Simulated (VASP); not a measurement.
The system is SiO3.

```
Si O
1.0
     3.67127    0.00000    0.00000
     0.00000    3.67127    0.00000
     0.00000    0.00000    3.67127
Si O
1 3
Direct
  0.00000 0.00000 0.00000
  0.50000 0.00000 0.00000
  0.00000 0.50000 0.00000
  0.00000 0.00000 0.50000
```

The cell was generated, and may not be a known phase.

- Program: VASP 6.6.1
- Task: relaxation of cell and atoms
- Functional: PBE
- Potentials or basis: VASP PAW PBE potentials, release 64 (Si, O)
- Cutoff: 600 eV
- k mesh: 5 × 5 × 5
- Occupations: gaussian, width 0.2 eV
- Spin: no spin polarisation

At the start: pressure -23.2 GPa; volume 12.37 Å³/atom.

**Question.** Where does the relaxation end?

**Answer.** Over 3 steps the energy falls by 160.6 meV/atom and the volume is 10.48 Å³/atom (-15.3 %); space group Pm-3m (No. 221, to 0.1 Å) before and after.

The path:
| step | energy change (eV) | largest force (eV/Å) | pressure (GPa) | volume (Å³) |
| --- | --- | --- | --- | --- |
| 1 | 0.0000 | 0.0000 | -23.22 | 49.48 |
| 2 | -0.3353 | 0.0000 | 26.04 | 37.72 |
| 3 | -0.6425 | 0.0000 | -0.31 | 41.93 |

Final structure:
```cif
data_structure
_symmetry_space_group_name_H-M 'P 1'
_symmetry_Int_Tables_number 1
_cell_length_a 3.4741
_cell_length_b 3.4741
_cell_length_c 3.4741
_cell_angle_alpha 90.000
_cell_angle_beta 90.000
_cell_angle_gamma 90.000
_cell_volume 41.93
loop_
_atom_site_label
_atom_site_type_symbol
_atom_site_fract_x
_atom_site_fract_y
_atom_site_fract_z
_atom_site_occupancy
Si1 Si 0.00000 0.00000 0.00000 1
O1 O 0.50000 0.00000 0.00000 1
O2 O 0.00000 0.50000 0.00000 1
O3 O 0.00000 0.00000 0.50000 1
```

Caveat: the volume moved by over 15 % at a fixed basis, so the end points are rough.

The PBE cell relaxation behind this (4 atoms in its input) needed 25 s of wall time on one MPI rank of Intel Xeon 8481C. The command was `mpirun -np 1 vasp_std > vasp.out`. The host was shared, so the time is rough.
